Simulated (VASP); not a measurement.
# B2Te (Pn-3m) in VASP: notebook, part 2 of 3

VASP 6.6.1. Earlier steps stand in the parts before.

## Step 3: Single point, PBE

This run uses another cell than the first one, of 19.71 Å³/atom.

INCAR

```
PREC = Accurate
ENCUT = 500
EDIFF = 1E-6
ISMEAR = 0
SIGMA = 0.1
LREAL = F
LASPH = T
NELM = 120
ALGO = Normal
ISIF = 2
LWAVE = F
LCHARG = T
GGA = PE
LELF = T
LVHAR = T
NBANDS = 21
GGA_COMPAT = F
```

KPOINTS

```
Automatic mesh
0
Gamma
  4 4 4
```

POSCAR

```
B2Te
1.0
    4.9087944635      0.0000000000      0.0000000000
    0.0000000000      4.9087944635      0.0000000000
    0.0000000000      0.0000000000      4.9087944635
B Te
4 2
Direct
    0.2500000000      0.2500000000      0.2500000000
    0.2500000000      0.7500000000      0.7500000000
    0.7500000000      0.7500000000      0.2500000000
    0.7500000000      0.2500000000      0.7500000000
    0.0000000000      0.0000000000      0.0000000000
    0.5000000000      0.5000000000      0.5000000000
```

Potentials or basis: VASP PAW PBE potentials, release 64 (B, Te).

On the command line:

```console
> cat potpaw_PBE.64/B/POTCAR potpaw_PBE.64/Te/POTCAR > POTCAR
> mpirun -np 1 vasp_std > vasp.out
```

OUTCAR:

```text
PREC = Accurate
   ENCUT = 500
   EDIFF = 1E-6
   ISMEAR = 0
   LREAL = F
   LASPH = T
   NELM = 120
   ISIF = 2
   GGA = PE

 ion  position               nearest neighbor table
   1  0.250  0.250  0.250-   5 2.13   6 2.13
   2  0.250  0.750  0.750-   5 2.13   6 2.13
   3  0.750  0.750  0.250-   5 2.13   6 2.13
   4  0.750  0.250  0.750-   5 2.13   6 2.13
   5  0.000  0.000  0.000-   1 2.13   2 2.13   3 2.13   4 2.13
   6  0.500  0.500  0.500-   1 2.13   2 2.13   3 2.13   4 2.13

  LATTYP: Found a simple cubic cell.
 ALAT       =     4.9087944635

  Lattice vectors:

 A1 = (   4.9087944635,   0.0000000000,   0.0000000000)
 A2 = (   0.0000000000,   4.9087944635,   0.0000000000)
 A3 = (   0.0000000000,   0.0000000000,   4.9087944635)

Analysis of symmetry for initial positions (statically):
=====================================================================
 Subroutine PRICEL returns:
 Original cell was already a primitive cell.

 Routine SETGRP: Setting up the symmetry group for a
 simple cubic supercell.

 Subroutine GETGRP returns: Found 48 space group operations
 (whereof 24 operations were pure point group operations)
 out of a pool of 48 trial point group operations.

The static configuration has the point symmetry T_d .
 The point group associated with its full space group is O_h .

Analysis of symmetry for dynamics (positions and initial velocities):
=====================================================================
 Subroutine PRICEL returns:
 Original cell was already a primitive cell.

 Routine SETGRP: Setting up the symmetry group for a
 simple cubic supercell.

 Subroutine GETGRP returns: Found 48 space group operations
 (whereof 24 operations were pure point group operations)
 out of a pool of 48 trial point group operations.

The dynamic configuration has the point symmetry T_d .
 The point group associated with its full space group is O_h .

 Subroutine INISYM returns: Found 48 space group operations
 (whereof 24 operations are pure point group operations),
 and found     1 'primitive' translations

----------------------------------------------------------------------------------------

                                     Primitive cell

  volume of cell :     118.2836

  direct lattice vectors                    reciprocal lattice vectors
     4.908794463  0.000000000  0.000000000     0.203716006  0.000000000  0.000000000
     0.000000000  4.908794463  0.000000000     0.000000000  0.203716006  0.000000000
     0.000000000  0.000000000  4.908794463     0.000000000  0.000000000  0.203716006

  length of vectors
     4.908794463  4.908794463  4.908794463     0.203716006  0.203716006  0.203716006

  position of ions in fractional coordinates (direct lattice)
     0.250000000  0.250000000  0.250000000
     0.250000000  0.750000000  0.750000000
     0.750000000  0.750000000  0.250000000
     0.750000000  0.250000000  0.750000000
     0.000000000  0.000000000  0.000000000
     0.500000000  0.500000000  0.500000000

  ion indices of the primitive-cell ions
   primitive index   ion index
                 1           1
                 2           2
                 3           3
                 4           4
                 5           5
                 6           6

[... 33 lines left out ...]
  0.500000  0.500000  0.000000      3.000000
  0.250000  0.250000  0.250000      8.000000
  0.500000  0.250000  0.250000     12.000000
  0.500000  0.500000  0.250000      6.000000
  0.500000  0.500000  0.500000      1.000000
   k-points           NKPTS =     10   k-points in BZ     NKDIM =     10   number of bands    NBANDS=     21
   number of dos      NEDOS =    301   number of ions     NIONS =      6
   total plane-waves  NPLWV =  46656
   dimension x,y,z NGX =    36 NGY =   36 NGZ =   36
   dimension x,y,z NGXF=    72 NGYF=   72 NGZF=   72
   ions per type =               4   2
   NGX,Y,Z   is equivalent  to a cutoff of  12.19, 12.19, 12.19 a.u.
   NGXF,Y,Z  is equivalent  to a cutoff of  24.38, 24.38, 24.38 a.u.
 SYSTEM =  unknown system
   PREC   = accura    normal or accurate (medium, high low for compatibility)
   ISTART =      0    job   : 0-new  1-cont  2-samecut
   ICHARG =      2    charge: 1-file 2-atom 10-const
   ISPIN  =      1    spin polarized calculation?
   LNONCOLLINEAR =      F non collinear calculations
   LSORBIT =      F    spin-orbit coupling
   LASPH  =      T    aspherical Exc in radial PAW
   ENCUT  =  500.0 eV  36.75 Ry    6.06 a.u.   8.95  8.95  8.95*2*pi/ulx,y,z
   NELM   =    120;   NELMIN=  2; NELMDL= -5     # of ELM steps
   EDIFF  = 0.1E-05   stopping-criterion for ELM
   LREAL  =      F    real-space projection
   EDIFFG = 0.1E-04   stopping-criterion for IOM
   NSW    =      0    number of steps for IOM
   IBRION =     -1    ionic relax: 0-MD 1-quasi-New 2-CG
   NFREE  =      0    steps in history (QN), initial steepest desc. (CG)
   ISIF   =      2    stress and relaxation
   ISYM   =      2    0-nonsym 1-usesym 2-fastsym
   POTIM  = 0.5000    time-step for ionic-motion
   TEBEG  =    0.0;   TEEND  =   0.0 temperature during run
   PSTRESS=    0.0 pullay stress
   NELECT =      24.0000    total number of electrons
   NUPDOWN=      -1.0000    fix difference up-down
   EMIN   =  10.00;   EMAX   =-10.00  energy-range for DOS
   EFERMI =   0.00;   METHOD = LEGACY
   ISMEAR =     0;   SIGMA  =   0.10  broadening in eV -4-tet -1-fermi 0-gaus
   EFERMI_NEDOS =   21; number of points for ismear=-14 and -15
   IALGO  =     38    algorithm
   IMIX   =      4    mixing-type and parameters
     AMIX     =   0.40;   BMIX     =  1.00
     AMIX_MAG =   1.60;   BMIX_MAG =  1.00
  volume/ion in A,a.u.               =      19.71       133.04
  Fermi-wavevector in a.u.,A,eV,Ry     =   0.961990  1.817897 12.591159  0.925424
  Thomas-Fermi vector in A             =   2.091410
   LORBIT       =      0    0 simple, 1 ext, 2 COOP (PROOUT), +10 PAW based schemes
   GGA     = PE    functional components
   LHFCALC =     F    Hartree Fock is set to
   AEXX    =    0.0000 exact exchange contribution
   IVDW    =     0    specifies the selected vdW correction
   LEPSILON=     F    determine dielectric tensor
   LRPA    =     F    only Hartree local field effects (RPA)
 non-spin polarized calculation
 Gauss-broadening in eV      SIGMA  =   0.10
  energy-cutoff  :      500.00
  volume of cell :      118.28
 maximum number of plane-waves:      3024
 NGX is ok and might be reduce to    36

 number of electron      23.9999998 magnetization

 Free energy of the ion-electron system (eV)
  ---------------------------------------------------
  ext. energy  EPLUGINS =         0.00000000
  ---------------------------------------------------
  free energy    TOTEN  =       -18.18472940 eV

  energy without entropy =      -18.14752181  energy(sigma->0) =      -18.16612561

 E-fermi :   4.7965     XC(G=0):  -9.2495

 val. band max:        4.7674476709   @ k =   0.5000   0.5000   0.2500
 cond. band min:       4.8149672751   @ k =   0.2500   0.0000   0.0000
 fundamental gap:      0.0475196043
 Fermi energy:         4.7964859374

 k-point     1 :       0.0000    0.0000    0.0000
  band No.  band energies     occupation
      1     -10.0500      2.00000
      2      -8.8356      2.00000
      3      -3.0940      2.00000
      4      -3.0940      2.00000
      5      -3.0940      2.00000
      6      -0.6895      2.00000
[... 229 lines left out ...]
     20       7.5514      0.00000
     21      12.5167      0.00000

------------------------ aborting loop because EDIFF is reached ----------------------------------------

  FORCE on cell =-STRESS in cart. coord.  units (eV):
  Direction    XX          YY          ZZ          XY          YZ          ZX
  --------------------------------------------------------------------------------------
  -------------------------------------------------------------------------------------
  Total        0.2346880      0.2346880      0.2346880      0.0000000      0.0000000     -0.0000000
  in kB        3.1789003      3.1789003      3.1789003      0.0000000      0.0000000     -0.0000000
  external PRESSURE =       3.1789003 kB  Pullay stress =       0.0000000 kB

 VOLUME and BASIS-vectors are now :
 -----------------------------------------------------------------------------
  energy-cutoff  :      500.00
  volume of cell :      118.28
      direct lattice vectors                 reciprocal lattice vectors
     4.908794463  0.000000000  0.000000000     0.203716006  0.000000000  0.000000000
     0.000000000  4.908794463  0.000000000     0.000000000  0.203716006  0.000000000
     0.000000000  0.000000000  4.908794463     0.000000000  0.000000000  0.203716006

 POSITION                                       TOTAL-FORCE (eV/Angst)
 -----------------------------------------------------------------------------------
      1.22720      1.22720      1.22720        -0.000000      0.000000      0.000000
      1.22720      3.68160      3.68160         0.000000     -0.000000     -0.000000
      3.68160      3.68160      1.22720         0.000000     -0.000000      0.000000
      3.68160      1.22720      3.68160        -0.000000      0.000000     -0.000000
      0.00000      0.00000      0.00000        -0.000000      0.000000      0.000000
      2.45440      2.45440      2.45440         0.000000     -0.000000     -0.000000
 -----------------------------------------------------------------------------------
    total drift:                                0.000000      0.000000      0.000000

  FREE ENERGIE OF THE ION-ELECTRON SYSTEM (eV)
  ---------------------------------------------------
  free  energy   TOTEN  =       -18.1847294043 eV

  energy  without entropy=      -18.1475218079  energy(sigma->0) =      -18.16612561
```

OSZICAR:

```text
N       E                     dE             d eps       ncg     rms          rms(c)
DAV:   1     0.709193948301E+02    0.70919E+02   -0.89824E+03   420   0.895E+02
DAV:   2    -0.145228665154E+02   -0.85442E+02   -0.83201E+02   565   0.151E+02
DAV:   3    -0.194779005523E+02   -0.49550E+01   -0.48373E+01   505   0.345E+01
DAV:   4    -0.195650358007E+02   -0.87135E-01   -0.86919E-01   580   0.519E+00
DAV:   5    -0.195661478327E+02   -0.11120E-02   -0.11116E-02   539   0.469E-01    0.139E+01
DAV:   6    -0.183048561285E+02    0.12613E+01   -0.25768E+00   458   0.625E+00    0.946E+00
DAV:   7    -0.181931484602E+02    0.11171E+00   -0.74280E-01   519   0.337E+00    0.391E+00
DAV:   8    -0.181845513134E+02    0.85971E-02   -0.52664E-02   480   0.118E+00    0.140E+00
DAV:   9    -0.181850957728E+02   -0.54446E-03   -0.39396E-03   518   0.366E-01    0.513E-01
DAV:  10    -0.181847112639E+02    0.38451E-03   -0.55276E-04   485   0.116E-01    0.121E-01
DAV:  11    -0.181847286017E+02   -0.17338E-04   -0.55037E-05   516   0.397E-02    0.179E-02
DAV:  12    -0.181847296857E+02   -0.10840E-05   -0.48908E-06   498   0.107E-02    0.859E-03
DAV:  13    -0.181847294043E+02    0.28147E-06   -0.72433E-07   305   0.503E-03
   1 F= -.18184729E+02 E0= -.18166126E+02  d E =-.372076E-01
```

Wall time 39 s (1 thread of Intel Xeon 8259CL, shared host); peak memory 0.21 GiB.

Results:

- Free energy: -18.1847 eV
- Pressure: 0.3 GPa
- Band gap on the k mesh: zero (bands 12 and 13 overlap by 0.93 eV)

Caveat: spin-orbit coupling is left out, which moves the levels of the heavy elements.

[end of part 2 of 3]

The gap in the log of VASP goes by the Fermi energy; the results here count the filled bands.